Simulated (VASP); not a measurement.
# Ta (Im-3m) in VASP: a series of runs

Ta is run at these levels: LDA, PBE, LDA+U, BLYP; tasks: elastic constants, vibrations by perturbation theory, single point, electric field gradients.

All numbers are computed with VASP 6.6.1; they aren't measurements. Logs are shortened: lines on timing, memory, paths and dates and some standing lists are left out, and cuts for length are marked.

## (1) The cell of the first run

It takes space group Im-3m (No. 229, cubic). Conventional cell: a = 3.303 Å, b = 3.303 Å, c = 3.303 Å, α = 90.00°, β = 90.00°, γ = 90.00°. Ta (site symmetry m-3m) has 14 Ta at 2.86 to 3.30 Å within 3.8 Å.

## (2) Elastic constants, LDA

Input file INCAR:

```
ALGO = Normal
EDIFF = 1E-8
ENCUT = 600
GGA = CA
IBRION = 6
ISIF = 3
ISMEAR = -1
LASPH = T
LCHARG = F
LREAL = F
LWAVE = F
NELM = 80
NFREE = 2
NSW = 1
POTIM = 0.015
PREC = Accurate
SIGMA = 0.05
```

Input file KPOINTS:

```
k-points
0
Gamma
  8 8 8
```

Input file POSCAR:

```
Ta
1.0
   -1.6512800000      1.6512800000      1.6512800000
    1.6512800000     -1.6512800000      1.6512800000
    1.6512800000      1.6512800000     -1.6512800000
Ta
1
Direct
    0.0000000000      0.0000000000      0.0000000000
```

Potentials or basis: VASP PAW LDA potentials, release 64 (Ta_pv).

Launch:

```console
cat potpaw_LDA.64/Ta_pv/POTCAR > POTCAR
mpirun -np 1 vasp_std > vasp.out
```

OUTCAR:

```text
EDIFF = 1E-8
   ENCUT = 600
   GGA = CA
   IBRION = 6
   ISIF = 3
   ISMEAR = -1
   LASPH = T
   LREAL = F
   NELM = 80
   NFREE = 2
   NSW = 1
   POTIM = 0.015
   PREC = Accurate

 ion  position               nearest neighbor table
   1  0.000  0.000  0.000-

  LATTYP: Found a body centered cubic cell.
 ALAT       =     3.3025600000

  Lattice vectors:

 A1 = (  -1.6512800000,   1.6512800000,   1.6512800000)
 A2 = (   1.6512800000,  -1.6512800000,   1.6512800000)
 A3 = (   1.6512800000,   1.6512800000,  -1.6512800000)

Analysis of symmetry for initial positions (statically):
=====================================================================
 Subroutine PRICEL returns:
 Original cell was already a primitive cell.

 Routine SETGRP: Setting up the symmetry group for a
 body centered cubic supercell.

 Subroutine GETGRP returns: Found 48 space group operations
 (whereof 48 operations were pure point group operations)
 out of a pool of 48 trial point group operations.

The static configuration has the point symmetry O_h .

Analysis of symmetry for dynamics (positions and initial velocities):
=====================================================================
 Subroutine PRICEL returns:
 Original cell was already a primitive cell.

 Routine SETGRP: Setting up the symmetry group for a
 body centered cubic supercell.

 Subroutine GETGRP returns: Found 48 space group operations
 (whereof 48 operations were pure point group operations)
 out of a pool of 48 trial point group operations.

The dynamic configuration has the point symmetry O_h .

 Subroutine INISYM returns: Found 48 space group operations
 (whereof 48 operations are pure point group operations),
 and found     1 'primitive' translations

----------------------------------------------------------------------------------------

                                     Primitive cell

  volume of cell :      18.0104

  direct lattice vectors                    reciprocal lattice vectors
    -1.651280000  1.651280000  1.651280000     0.000000000  0.302795407  0.302795407
     1.651280000 -1.651280000  1.651280000     0.302795407  0.000000000  0.302795407
     1.651280000  1.651280000 -1.651280000     0.302795407  0.302795407  0.000000000

  length of vectors
     2.860100858  2.860100858  2.860100858     0.428217371  0.428217371  0.428217371

  position of ions in fractional coordinates (direct lattice)
     0.000000000  0.000000000  0.000000000

  ion indices of the primitive-cell ions
   primitive index   ion index
                 1           1

----------------------------------------------------------------------------------------

 KPOINTS: k-points

Automatic generation of k-mesh.
 Grid dimensions read from file:
 generate k-points for:    8    8    8

 Generating k-lattice:

  Cartesian coordinates                     Fractional coordinates (reciprocal lattice)
     0.000000000  0.037849426  0.037849426     0.125000000  0.000000000  0.000000000
     0.037849426  0.000000000  0.037849426     0.000000000  0.125000000  0.000000000
     0.037849426  0.037849426  0.000000000     0.000000000  0.000000000  0.125000000

  Length of vectors
     0.053527171  0.053527171  0.053527171

[... 87 lines left out ...]
  volume of cell :       18.01
 maximum number of plane-waves:       614
   NGX = 11   NGY = 11   NGZ = 11

--------------------------------------- Ionic step        1  -------------------------------------------

 number of electron      11.0000002 magnetization

 Free energy of the ion-electron system (eV)
  ---------------------------------------------------
  ext. energy  EPLUGINS =         0.00000000
  ---------------------------------------------------
  free energy    TOTEN  =       -12.84299666 eV

  energy without entropy =      -12.83599325  energy(sigma->0) =      -12.83949496

------------------------ aborting loop because EDIFF is reached ----------------------------------------

  FORCE on cell =-STRESS in cart. coord.  units (eV):
  Direction    XX          YY          ZZ          XY          YZ          ZX
  --------------------------------------------------------------------------------------
  -------------------------------------------------------------------------------------
  Total       -1.1062620     -1.1062620     -1.1062620      0.0000000      0.0000000      0.0000000
  in kB      -98.4116275    -98.4116275    -98.4116275      0.0000000      0.0000000      0.0000000
  external PRESSURE =     -98.4116275 kB  Pullay stress =       0.0000000 kB
[... 86 lines left out ...]
  FREE ENERGIE OF THE ION-ELECTRON SYSTEM (eV)
  ---------------------------------------------------
  free  energy   TOTEN  =       -12.8560065724 eV

  energy  without entropy=      -12.8492505775  energy(sigma->0) =      -12.85262857

[... ionic steps 4 to 12 ...]

--------------------------------------- Ionic step       13  -------------------------------------------

 number of electron      11.0000002 magnetization

------------------------ aborting loop because EDIFF is reached ----------------------------------------
[... 65 lines left out ...]
--------------------------------------- Ionic step       15  -------------------------------------------

 number of electron      11.0000001 magnetization

 Free energy of the ion-electron system (eV)
  ---------------------------------------------------
  ext. energy  EPLUGINS =         0.00000000
  ---------------------------------------------------
  free energy    TOTEN  =       -12.84299565 eV

  energy without entropy =      -12.83599220  energy(sigma->0) =      -12.83949393

 E-fermi :   5.3879     XC(G=0): -12.7931

 val. band max:        5.3060776618   @ k =   0.2500   0.0000   0.0000
 cond. band min:       5.4164067831   @ k =  -0.2500   0.2500   0.1250
 fundamental gap:      0.1103291213
 Fermi energy:         5.3878969331

 k-point     1 :       0.0000    0.0000    0.0000
  band No.  band energies     occupation
      1     -27.4809      2.00000
      2     -27.4809      2.00000
      3     -27.4809      2.00000
      4      -2.4440      2.00000
      5       6.0802      0.00000
      6       6.0802      0.00000
      7       6.0802      0.00000
      8       9.3357      0.00000
      9       9.3357      0.00000
[... 265 lines left out ...]
 k-point    24 :      -0.3750    0.3750    0.2500
  band No.  band energies     occupation
      1     -28.3761      2.00000
      2     -28.0377      2.00000
      3     -27.9280      2.00000
      4       2.6111      2.00000
      5       3.4181      2.00000
      6       6.6473      0.00000
      7       7.3365      0.00000
      8      10.7881      0.00000
      9      10.9183      0.00000

 [... further k-points ...]
[... 5 lines left out ...]
  --------------------------------------------------------------------------------------
  -------------------------------------------------------------------------------------
  Total       -1.1061572     -1.1061572     -1.1061572      0.0000000      0.0000000      0.0000000
  in kB      -98.4023091    -98.4023091    -98.4023091      0.0000000      0.0000000      0.0000000
  external PRESSURE =     -98.4023091 kB  Pullay stress =       0.0000000 kB
[... 16 lines left out ...]
  FREE ENERGIE OF THE ION-ELECTRON SYSTEM (eV)
  ---------------------------------------------------
  free  energy   TOTEN  =       -12.8429956539 eV

  energy  without entropy=      -12.8359922039  energy(sigma->0) =      -12.83949393

 INTERNAL STRAIN TENSORS FROM STRAINED CELLS
 ============================================

 INTERNAL STRAIN TENSOR FOR ION    1 for displacements in x,y,z  (eV/Angst):
          X           Y           Z          XY          YZ          ZX
  --------------------------------------------------------------------------------
  x     0.00000     0.00000     0.00000    -0.00000    -0.00000    -0.00000
  y    -0.00000    -0.00000     0.00000     0.00000     0.00000     0.00000
  z     0.00000    -0.00000     0.00000     0.00000    -0.00000    -0.00000

 INTERNAL STRAIN TENSORS FROM DISPLACED ATOMS
 ============================================

 INTERNAL STRAIN TENSOR FOR ION    1 for displacements in x,y,z  (eV/Angst):
          X           Y           Z          XY          YZ          ZX
  --------------------------------------------------------------------------------
  x     0.00000     0.00000     0.00000     0.00000     0.00000     0.00000
  y     0.00000     0.00000     0.00000     0.00000     0.00000     0.00000
  z     0.00000     0.00000     0.00000     0.00000     0.00000     0.00000

 Eigenvectors and eigenvalues of the dynamical matrix
 ----------------------------------------------------

   1 f/i=    0.000000 THz     0.000000 2PiTHz    0.000000 cm-1     0.000000 meV
             X         Y         Z           dx          dy          dz
      0.000000  0.000000  0.000000    -0.216930   -0.976187    0.000000

   2 f/i=    0.000000 THz     0.000000 2PiTHz    0.000000 cm-1     0.000000 meV
             X         Y         Z           dx          dy          dz
      0.000000  0.000000  0.000000     0.976187   -0.216930    0.000000

   3 f/i=    0.000000 THz     0.000000 2PiTHz    0.000000 cm-1     0.000000 meV
             X         Y         Z           dx          dy          dz
      0.000000  0.000000  0.000000     0.000000    0.000000    1.000000

--------------------------------------------------------------------------------------------------------

 ELASTIC MODULI CONTR FROM IONIC RELAXATION (kBar)
 Direction    XX          YY          ZZ          XY          YZ          ZX
 --------------------------------------------------------------------------------
 XX           0.0000      0.0000      0.0000      0.0000      0.0000      0.0000
 YY           0.0000      0.0000      0.0000      0.0000      0.0000      0.0000
 ZZ           0.0000      0.0000      0.0000      0.0000      0.0000      0.0000
 XY           0.0000      0.0000      0.0000      0.0000      0.0000      0.0000
 YZ           0.0000      0.0000      0.0000      0.0000      0.0000      0.0000
 ZX           0.0000      0.0000      0.0000      0.0000      0.0000      0.0000
 --------------------------------------------------------------------------------

 TOTAL ELASTIC MODULI (kBar)
 Direction    XX          YY          ZZ          XY          YZ          ZX
 --------------------------------------------------------------------------------
 XX        2836.8263   1592.5192   1592.5192      0.0000      0.0000     -0.0000
 YY        1592.5192   2836.8263   1592.5192     -0.0000      0.0000      0.0000
 ZZ        1592.5192   1592.5192   2836.8263     -0.0000      0.0000     -0.0000
 XY           0.0000     -0.0000     -0.0000   1009.2525     -0.0000      0.0000
 YZ           0.0000      0.0000      0.0000     -0.0000   1009.2525      0.0000
 ZX          -0.0000      0.0000     -0.0000      0.0000      0.0000   1009.2525
 --------------------------------------------------------------------------------
```

It took 90 s on 1 thread of AMD EPYC 9R45 (Zen 5), shared host; peak memory 0.16 GiB.

Results:

* Elastic constants C11, C12, C44: 274, 149, 101 GPa
* Voigt bulk modulus: 191 GPa

Elastic tensor in Voigt notation (GPa, in the Cartesian axes of the cell as first typed):
```
274 149 149   0   0   0
149 274 149   0   0   0
149 149 274   0   0   0
  0   0   0 101   0   0
  0   0   0   0 101   0
  0   0   0   0   0 101
```

Clamped-ion elastic tensor (GPa):
```
274 149 149   0   0   0
149 274 149   0   0   0
149 149 274   0   0   0
  0   0   0 101   0   0
  0   0   0   0 101   0
  0   0   0   0   0 101
```

Note on the elastic constants: the cell is under a tension of 9.8 GPa (a pressure of −9.8 GPa), the mean of the first three numbers on OUTCAR's first "in kB" line. VASP's IBRION = 6 tables leave the pressure out of the nine constants of the upper-left block (C11, C12, …, C33). This is a convention, and it matters only for a stressed cell: the moduli and the test of stability need the slopes of stress against strain, which include it. So 9.8 GPa was taken from those nine, and the others, such as C44, are unchanged. That makes C11 274 GPa in place of 284, and the Voigt bulk modulus 191 GPa in place of 201. The table in the OUTCAR excerpt is as VASP printed it.

Caveat: the cell is under stress, which shifts elastic constants; spin-orbit coupling is left out, which moves the levels of the heavy elements.

## (3) Vibrations by perturbation theory, PBE

Input file INCAR:

```
SYSTEM = Ta
PREC = Accurate ; ENCUT = 520
EDIFF = 1E-8 ; ISMEAR = -1
SIGMA = 0.05 ; LREAL = .False.
LASPH = .True. ; NELM = 60
ALGO = Normal ; ISIF = 2
LWAVE = .False. ; LCHARG = .False.
GGA = PE ; NBANDS = 12
IBRION = 8 ; NSW = 1
```

Input file KPOINTS:

```
Automatic mesh
0
Gamma
  8 8 8
  0 0 0
```

POSCAR is that of step 2.

Potentials or basis: VASP PAW PBE potentials, release 64 (Ta_pv).

Launch:

```console
cat potpaw_PBE.64/Ta_pv/POTCAR > POTCAR
mpirun -np 1 vasp_std > vasp.out
```

OUTCAR:

```text
SYSTEM = Ta
   PREC = Accurate
   ENCUT = 520
   EDIFF = 1E-8
   ISMEAR = -1
   LREAL = .False.
   LASPH = .True.
   NELM = 60
   ISIF = 2
   GGA = PE
   IBRION = 8
   NSW = 1

 ion  position               nearest neighbor table
   1  0.000  0.000  0.000-

  LATTYP: Found a body centered cubic cell.
 ALAT       =     3.3025600000

  Lattice vectors:

 A1 = (  -1.6512800000,   1.6512800000,   1.6512800000)
 A2 = (   1.6512800000,  -1.6512800000,   1.6512800000)
[... 599 lines left out ...]
  y     0.00000     0.00000     0.00000     0.00000     0.00000     0.00000
  z     0.00000     0.00000     0.00000     0.00000     0.00000     0.00000

 SECOND DERIVATIVES (NOT SYMMETRIZED)
 ------------------------------------
               1X          1Y          1Z
  1X    -0.007281    0.000000    0.000000
  1Y     0.000000   -0.007281    0.000000
  1Z     0.000000    0.000000   -0.007281

 Eigenvectors and eigenvalues of the dynamical matrix
 ----------------------------------------------------

   1 f  =    0.099169 THz     0.623097 2PiTHz    3.307923 cm-1     0.410130 meV
             X         Y         Z           dx          dy          dz
      0.000000  0.000000  0.000000     1.000000    0.000000    0.000000

   2 f  =    0.099169 THz     0.623097 2PiTHz    3.307923 cm-1     0.410130 meV
             X         Y         Z           dx          dy          dz
      0.000000  0.000000  0.000000     0.000000    1.000000    0.000000

   3 f  =    0.099169 THz     0.623097 2PiTHz    3.307923 cm-1     0.410130 meV
             X         Y         Z           dx          dy          dz
      0.000000  0.000000  0.000000     0.000000    0.000000    1.000000

--------------------------------------------------------------------------------------------------------

 ELASTIC MODULI CONTR FROM IONIC RELAXATION (kBar)
 Direction    XX          YY          ZZ          XY          YZ          ZX
 --------------------------------------------------------------------------------
 XX           0.0000      0.0000      0.0000      0.0000      0.0000      0.0000
 YY           0.0000      0.0000      0.0000      0.0000      0.0000      0.0000
 ZZ           0.0000      0.0000      0.0000      0.0000      0.0000      0.0000
 XY           0.0000      0.0000      0.0000      0.0000      0.0000      0.0000
 YZ           0.0000      0.0000      0.0000      0.0000      0.0000      0.0000
 ZX           0.0000      0.0000      0.0000      0.0000      0.0000      0.0000
 --------------------------------------------------------------------------------
```

stdout:

```text
POSCAR found type information on POSCAR Ta
 POSCAR found :  1 types and       1 ions
 scaLAPACK will be used
 LDA part: xc-table for (Slater+PW92), standard interpolation
 POSCAR, INCAR and KPOINTS ok, starting setup
 FFT: planning ... GRIDC
 FFT: planning ... GRID_SOFT
 FFT: planning ... GRID
 WAVECAR not read
 entering main loop
 Linear response reoptimize wavefunctions to high precision
 Linear response DOF=           1
 Linear response progress:
 first order change of Fermi-energy   0.28822E-03
 force on displaced ion       1 direction 1 :  -0.007   0.000   0.000
 Linear response finished
```

It took 19 s on 1 thread of AMD EPYC 9R45 (Zen 5), shared host; peak memory 0.13 GiB.

Caveat: spin-orbit coupling is left out, which moves the levels of the heavy elements.

## (4) Elastic constants, PBE

Input file INCAR:

```
ALGO     = Normal         # electronic algorithm
EDIFF    = 1E-8           # SCF threshold, eV
ENCUT    = 600            # plane-wave cutoff, eV
GGA      = PE             # functional
IBRION   = 6              # ionic algorithm
ISIF     = 3              # what is computed and relaxed
ISMEAR   = -1             # smearing method
LASPH    = True           # aspherical terms in the spheres
LCHARG   = True           # write CHGCAR
LREAL    = False          # projectors in reciprocal space
LWAVE    = False          # write WAVECAR
NBANDS   = 12             # bands
NELM     = 100            # most SCF steps
NFREE    = 2            
NSW      = 1              # ionic steps
POTIM    = 0.015          # step
PREC     = Accurate       # precision mode
SIGMA    = 0.05           # smearing width, eV
```

Input file KPOINTS:

```
k-points
0
Gamma
  8 8 8
```

POSCAR is that of step 3.

Launch:

```console
cat potpaw_PBE.64/Ta_pv/POTCAR > POTCAR
mpirun -np 1 vasp_std > vasp.out
```

Run time: 1.7 min. Hardware: 1 thread of AMD EPYC 9R45 (Zen 5), shared host; peak memory 0.16 GiB.

The run converged. Its results:

| Item | Value |
| --- | --- |
| Elastic constants C11, C12, C44 | 287, 169, 110 GPa |
| Voigt bulk modulus | 208 GPa |

Elastic tensor in Voigt notation (GPa, in the Cartesian axes of the cell as first typed):
```
287 169 169   0   0   0
169 287 169   0   0   0
169 169 287   0   0   0
  0   0   0 110   0   0
  0   0   0   0 110   0
  0   0   0   0   0 110
```

Clamped-ion elastic tensor (GPa):
```
287 169 169   0   0   0
169 287 169   0   0   0
169 169 287   0   0   0
  0   0   0 110   0   0
  0   0   0   0 110   0
  0   0   0   0   0 110
```

Note on the elastic constants: here the cell is under a pressure of 1.2 GPa, so 1.2 GPa was added to the nine constants of the upper-left block (C11, C12, …, C33). That makes C11 287 GPa in place of 286, and the Voigt bulk modulus 208 GPa in place of 207.

Caveat: the cell is under stress, which shifts elastic constants; spin-orbit coupling is left out, which moves the levels of the heavy elements.

## (5) Single point, LDA+U, non-collinear spin, zero start, spin-orbit coupling

Input file INCAR:

```
SYSTEM = Ta
  ALGO = Normal
  EDIFF = 1E-6
  ENCUT = 520
  GGA = CA
  GGA_COMPAT = .FALSE.
  ISIF = 2
  ISMEAR = -1
  LASPH = .TRUE.
  LCHARG = .TRUE.
  LDAU = .TRUE.
  LDAUJ = 0
  LDAUL = 2
  LDAUPRINT = 1
  LDAUTYPE = 2
  LDAUU = 4.5
  LMAXMIX = 4
  LNONCOLLINEAR = .TRUE.
  LORBIT = 11
  LORBMOM = .TRUE.
  LREAL = .FALSE.
  LSORBIT = .TRUE.
  LVHAR = .TRUE.
  LWAVE = .FALSE.
  MAGMOM = 0 0 0
  NBANDS = 22
  NELM = 150
  PREC = Accurate
  SIGMA = 0.01
```

Input file KPOINTS:

```
k-points
0
G
  11 11 11
  0 0 0
```

POSCAR is that of step 4.

Potentials or basis: VASP PAW LDA potentials, release 64 (Ta_pv).

Launch:

```console
cat potpaw_LDA.64/Ta_pv/POTCAR > POTCAR
mpirun -np 1 vasp_ncl > vasp.out
```

Run time: 58 s. Hardware: 1 thread of Intel Xeon Platinum 8259CL at 2.50GHz (Skylake/Cascade Lake), shared host; peak memory 0.19 GiB.

Results (log left out):

| Quantity | Value |
| --- | --- |
| Free energy | -9.4845 eV |
| Pressure | 6.7 GPa |
| Net moment | 0.00 μB per cell |
| Valence electrons inside the program's atomic spheres | Ta 8.87 |

Moments on the atoms (μB; x, y, z):
```
Ta  0.00 0.00 0.00
```

Caveat: the U is typed as a test and isn't derived for this compound.

[end of part 1 of 2]
